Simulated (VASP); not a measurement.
# KBr (Fm-3m) in VASP: further runs

Runs on KBr. Level: LDA. Tasks: relaxation of cell and atoms, single point.

Program: VASP 6.6.1. These are calculated values, not measurements. Logs are shortened: lines on timing, memory, paths and dates and some standing lists are left out, and cuts for length are marked.

### 1 The cell of the first run

The structure is cubic, space group Fm-3m (No. 225). Conventional cell: a = 6.374 Å, b = 6.374 Å, c = 6.374 Å, α = 90.00°, β = 90.00°, γ = 90.00°. K (site symmetry m-3m) has 6 Br at 3.19 Å within 4.2 Å. Within 4.2 Å of Br (site symmetry m-3m) lie 6 K at 3.19 Å.

### 2 Relaxation of cell and atoms, LDA

The input, INCAR:

```
PREC = Accurate
ENCUT = 500
EDIFF = 1E-7
ISMEAR = 0
SIGMA = 0.02
LREAL = F
LASPH = T
NELM = 120
ALGO = Normal
ISIF = 3
LWAVE = F
LCHARG = F
GGA = CA
IBRION = 2
NSW = 100
EDIFFG = -0.005
GGA_COMPAT = F
NELMIN = 4
```

The input, KPOINTS:

```
regular mesh
0
Gamma
  6 6 6
```

The input, POSCAR:

```
KBr
1.0
    0.0000000000      3.1871868195      3.1871868195
    3.1871868195      0.0000000000      3.1871868195
    3.1871868195      3.1871868195      0.0000000000
K Br
1 1
Direct
    0.0000000000      0.0000000000      0.0000000000
    0.5000000000      0.5000000000      0.5000000000
```

Potentials or basis: VASP PAW LDA potentials, release 64 (K_sv, Br).

On the command line:

```console
cat potpaw_LDA.64/K_sv/POTCAR potpaw_LDA.64/Br/POTCAR > POTCAR
mpirun -np 1 vasp_std > vasp.out
```

OUTCAR:

```text
PREC = Accurate
   ENCUT = 500
   EDIFF = 1E-7
   ISMEAR = 0
   LREAL = F
   LASPH = T
   NELM = 120
   ISIF = 3
   GGA = CA
   IBRION = 2
   NSW = 100
   EDIFFG = -0.005
   NELMIN = 4

 ion  position               nearest neighbor table
   1  0.000  0.000  0.000-   2 3.19   2 3.19   2 3.19   2 3.19   2 3.19   2 3.19
   2  0.500  0.500  0.500-   1 3.19   1 3.19   1 3.19   1 3.19   1 3.19   1 3.19

  LATTYP: Found a face centered cubic cell.
 ALAT       =     6.3743736390

  Lattice vectors:

 A1 = (   0.0000000000,   3.1871868195,   3.1871868195)
 A2 = (   3.1871868195,   0.0000000000,   3.1871868195)
 A3 = (   3.1871868195,   3.1871868195,   0.0000000000)

Analysis of symmetry for initial positions (statically):
=====================================================================
 Subroutine PRICEL returns:
 Original cell was already a primitive cell.

 Routine SETGRP: Setting up the symmetry group for a
 face centered cubic supercell.

 Subroutine GETGRP returns: Found 48 space group operations
 (whereof 48 operations were pure point group operations)
 out of a pool of 48 trial point group operations.

The static configuration has the point symmetry O_h .

Analysis of symmetry for dynamics (positions and initial velocities):
=====================================================================
 Subroutine PRICEL returns:
 Original cell was already a primitive cell.

 Routine SETGRP: Setting up the symmetry group for a
 face centered cubic supercell.

 Subroutine GETGRP returns: Found 48 space group operations
 (whereof 48 operations were pure point group operations)
 out of a pool of 48 trial point group operations.

The dynamic configuration has the point symmetry O_h .

 Subroutine INISYM returns: Found 48 space group operations
 (whereof 48 operations are pure point group operations),
 and found     1 'primitive' translations

----------------------------------------------------------------------------------------

                                     Primitive cell

  volume of cell :      64.7519

  direct lattice vectors                    reciprocal lattice vectors
     0.000000000  3.187186819  3.187186819    -0.156878159  0.156878159  0.156878159
     3.187186819  0.000000000  3.187186819     0.156878159 -0.156878159  0.156878159
     3.187186819  3.187186819  0.000000000     0.156878159  0.156878159 -0.156878159

  length of vectors
     4.507362826  4.507362826  4.507362826     0.271720942  0.271720942  0.271720942

  position of ions in fractional coordinates (direct lattice)
     0.000000000  0.000000000  0.000000000
     0.500000000  0.500000000  0.500000000

  ion indices of the primitive-cell ions
   primitive index   ion index
                 1           1
                 2           2

----------------------------------------------------------------------------------------

 KPOINTS: regular mesh

Automatic generation of k-mesh.
 Grid dimensions read from file:
 generate k-points for:    6    6    6

 Generating k-lattice:

  Cartesian coordinates                     Fractional coordinates (reciprocal lattice)
    -0.026146360  0.026146360  0.026146360     0.166666667  0.000000000  0.000000000
     0.026146360 -0.026146360  0.026146360     0.000000000  0.166666667  0.000000000
     0.026146360  0.026146360 -0.026146360     0.000000000  0.000000000  0.166666667

  Length of vectors
     0.045286824  0.045286824  0.045286824

  Shift w.r.t. Gamma in fractional coordinates (k-lattice)
     0.000000000  0.000000000  0.000000000

 Subroutine IBZKPT returns following result:
 ===========================================

 Found     16 irreducible k-points:
[... 49 lines left out ...]
   NUPDOWN=      -1.0000    fix difference up-down
   EMIN   =  10.00;   EMAX   =-10.00  energy-range for DOS
   EFERMI =   0.00;   METHOD = LEGACY
   ISMEAR =     0;   SIGMA  =   0.02  broadening in eV -4-tet -1-fermi 0-gaus
   EFERMI_NEDOS =   21; number of points for ismear=-14 and -15
   IALGO  =     38    algorithm
   IMIX   =      4    mixing-type and parameters
     AMIX     =   0.40;   BMIX     =  1.00
     AMIX_MAG =   1.60;   BMIX_MAG =  1.00
  volume/ion in A,a.u.               =      32.38       218.48
  Fermi-wavevector in a.u.,A,eV,Ry     =   1.027300  1.941316 14.358846  1.055345
  Thomas-Fermi vector in A             =   2.161238
   LORBIT       =      0    0 simple, 1 ext, 2 COOP (PROOUT), +10 PAW based schemes
   GGA     = CA    functional components
   LHFCALC =     F    Hartree Fock is set to
   AEXX    =    0.0000 exact exchange contribution
   IVDW    =     0    specifies the selected vdW correction
   LEPSILON=     F    determine dielectric tensor
   LRPA    =     F    only Hartree local field effects (RPA)
 conjugate gradient relaxation of ions
 non-spin polarized calculation
 Gauss-broadening in eV      SIGMA  =   0.02
  energy-cutoff  :      500.00
  volume of cell :       64.75
 maximum number of plane-waves:      1676
 NGX is ok and might be reduce to    36

--------------------------------------- Ionic step        1  -------------------------------------------

 number of electron      16.0000000 magnetization

 Free energy of the ion-electron system (eV)
  ---------------------------------------------------
  ext. energy  EPLUGINS =         0.00000000
  ---------------------------------------------------
  free energy    TOTEN  =        -6.83455145 eV

  energy without entropy =       -6.83455145  energy(sigma->0) =       -6.83455145

------------------------ aborting loop because EDIFF is reached ----------------------------------------

  FORCE on cell =-STRESS in cart. coord.  units (eV):
  Direction    XX          YY          ZZ          XY          YZ          ZX
  --------------------------------------------------------------------------------------
  -------------------------------------------------------------------------------------
  Total        0.0263817      0.0263817      0.0263817     -0.0000000     -0.0000000      0.0000000
  in kB        0.6527705      0.6527705      0.6527705     -0.0000000     -0.0000000      0.0000000
  external PRESSURE =       0.6527705 kB  Pullay stress =       0.0000000 kB

 VOLUME and BASIS-vectors are now :
 -----------------------------------------------------------------------------
  energy-cutoff  :      500.00
  volume of cell :       64.75
      direct lattice vectors                 reciprocal lattice vectors
     0.000000000  3.187186819  3.187186819    -0.156878159  0.156878159  0.156878159
     3.187186819  0.000000000  3.187186819     0.156878159 -0.156878159  0.156878159
     3.187186819  3.187186819  0.000000000     0.156878159  0.156878159 -0.156878159

 POSITION                                       TOTAL-FORCE (eV/Angst)
 -----------------------------------------------------------------------------------
      0.00000      0.00000      0.00000        -0.000000      0.000000     -0.000000
      3.18719      3.18719      3.18719         0.000000     -0.000000      0.000000
 -----------------------------------------------------------------------------------
    total drift:                                0.000000      0.000000      0.000000

  FREE ENERGIE OF THE ION-ELECTRON SYSTEM (eV)
  ---------------------------------------------------
  free  energy   TOTEN  =        -6.8345514504 eV

  energy  without entropy=       -6.8345514504  energy(sigma->0) =       -6.83455145

--------------------------------------- Ionic step        2  -------------------------------------------

 number of electron      16.0000000 magnetization

 Free energy of the ion-electron system (eV)
  ---------------------------------------------------
  ext. energy  EPLUGINS =         0.00000000
  ---------------------------------------------------
  free energy    TOTEN  =        -6.83458655 eV

  energy without entropy =       -6.83458655  energy(sigma->0) =       -6.83458655

 E-fermi :  -1.3251     XC(G=0):  -8.3033

 val. band max:       -1.4605368197   @ k =   0.0000   0.0000   0.0000
 cond. band min:       2.8591903203   @ k =   0.0000   0.0000   0.0000
 fundamental gap:      4.3197271399
 Fermi energy:        -1.3251229025

 k-point     1 :       0.0000    0.0000    0.0000
  band No.  band energies     occupation
      1     -28.6764      2.00000
      2     -13.9238      2.00000
      3     -12.4011      2.00000
      4     -12.4011      2.00000
      5     -12.4011      2.00000
      6      -1.4605      2.00000
      7      -1.4605      2.00000
      8      -1.4605      2.00000
      9       2.8592      0.00000
     10       5.8794      0.00000
     11       5.8794      0.00000
     12       5.8794      0.00000
[... 211 lines left out ...]
 k-point    16 :      -0.3333    0.5000    0.1667
  band No.  band energies     occupation
      1     -28.6622      2.00000
      2     -13.8780      2.00000
      3     -12.5298      2.00000
      4     -12.4835      2.00000
      5     -12.3295      2.00000
      6      -2.3048      2.00000
      7      -2.0645      2.00000
      8      -1.9994      2.00000
      9       4.8071      0.00000
     10       6.5655      0.00000
     11       6.7882      0.00000
     12       7.9262      0.00000

------------------------ aborting loop because EDIFF is reached ----------------------------------------

  FORCE on cell =-STRESS in cart. coord.  units (eV):
  Direction    XX          YY          ZZ          XY          YZ          ZX
  --------------------------------------------------------------------------------------
  -------------------------------------------------------------------------------------
  Total        0.0094257      0.0094257      0.0094257      0.0000000      0.0000000     -0.0000000
  in kB        0.2327790      0.2327790      0.2327790      0.0000000      0.0000000     -0.0000000
  external PRESSURE =       0.2327790 kB  Pullay stress =       0.0000000 kB

 VOLUME and BASIS-vectors are now :
 -----------------------------------------------------------------------------
  energy-cutoff  :      500.00
  volume of cell :       64.88
      direct lattice vectors                 reciprocal lattice vectors
    -0.000000000  3.189215021  3.189215021    -0.156778391  0.156778391  0.156778391
     3.189215021 -0.000000000  3.189215021     0.156778391 -0.156778391  0.156778391
     3.189215021  3.189215021  0.000000000     0.156778391  0.156778391 -0.156778391

 POSITION                                       TOTAL-FORCE (eV/Angst)
 -----------------------------------------------------------------------------------
      3.18922     -0.00000      3.18922         0.000000      0.000000      0.000000
      3.18922      3.18922      3.18922        -0.000000     -0.000000     -0.000000
 -----------------------------------------------------------------------------------
    total drift:                                0.000000      0.000000      0.000000

  FREE ENERGIE OF THE ION-ELECTRON SYSTEM (eV)
  ---------------------------------------------------
  free  energy   TOTEN  =        -6.8345865536 eV

  energy  without entropy=       -6.8345865536  energy(sigma->0) =       -6.83458655

 reached required accuracy - stopping structural energy minimisation
```

It took 15 s on 1 thread of Intel Xeon 8481C, shared host; peak memory 0.18 GiB.

Results:

| Property | Result |
| --- | --- |
| Free energy | -6.8346 eV |
| Relaxed volume | 32.44 Å³/atom |
| Relaxed cell | a = 4.510 Å, b = 4.510 Å, c = 4.510 Å, α = 60.00°, β = 60.00°, γ = 60.00° |
| Space group after relaxing (to 0.1 Å) | Fm-3m (No. 225) |
| Energy gained by relaxing | 0.0 meV/atom |
| Ionic steps | 2 |
| Pressure after relaxing | 0.0 GPa |
| Band gap on the k mesh | 4.32 eV |

Final structure:
```yaml
crystal:
  lattice:
    - [0.00000, 3.18922, 3.18922]
    - [3.18922, 0.00000, 3.18922]
    - [3.18922, 3.18922, 0.00000]
  atoms:
    - { symbol: K, position: [0.00000, 0.00000, 0.00000] }
    - { symbol: Br, position: [0.50000, 0.50000, 0.50000] }
```

### 3 Single point, LDA

The input, INCAR:

```
PREC     = Accurate       # precision mode
ENCUT    = 500            # plane-wave cutoff, eV
EDIFF    = 1E-6           # SCF threshold, eV
ISMEAR   = 0              # smearing method
SIGMA    = 0.02           # smearing width, eV
LREAL    = False          # projectors in reciprocal space
LASPH    = True           # aspherical terms in the spheres
NELM     = 120            # most SCF steps
ALGO     = Normal         # electronic algorithm
ISIF     = 2              # what is computed and relaxed
LWAVE    = False          # write WAVECAR
LCHARG   = False          # write CHGCAR
NBANDS   = 15             # bands
GGA_COMPAT= False
```

The input, KPOINTS:

```
Automatic mesh
0
Gamma
  6 6 6
```

POSCAR is that of step 2.

Potentials or basis: VASP PAW LDA potentials, release 64 (K_sv, Br).

On the command line:

```console
cat potpaw_LDA.64/K_sv/POTCAR potpaw_LDA.64/Br/POTCAR > POTCAR
mpirun -np 1 vasp_std > vasp.out
```

Wall time 7.9 s (1 thread of Intel Xeon (Emerald Rapids), shared host); peak memory 0.17 GiB.

The run converged. Its results:

```yaml
Free_energy: -6.8346 eV
Pressure: 0.1 GPa
Band_gap_on_the_k_mesh: 4.33 eV
```

Levels at points of the mesh, in eV from the valence-band top:
| k point | band 5 | band 6 | band 7 | band 8 | band 9 | band 10 | band 11 | band 12 |
| --- | --- | --- | --- | --- | --- | --- | --- | --- |
| (0.00, 0.00, 0.00) | -10.94 | 0.00 | 0.00 | 0.00 | 4.33 | 7.34 | 7.34 | 7.34 |
| (0.50, 0.00, 0.00) | -10.64 | -1.48 | -0.45 | -0.45 | 6.47 | 8.30 | 9.79 | 9.79 |
| (0.50, 0.50, 0.00) | -11.00 | -0.96 | -0.33 | -0.33 | 5.41 | 7.25 | 9.35 | 9.73 |

LDA gaps usually lie below the measured ones, often by a third to a half.
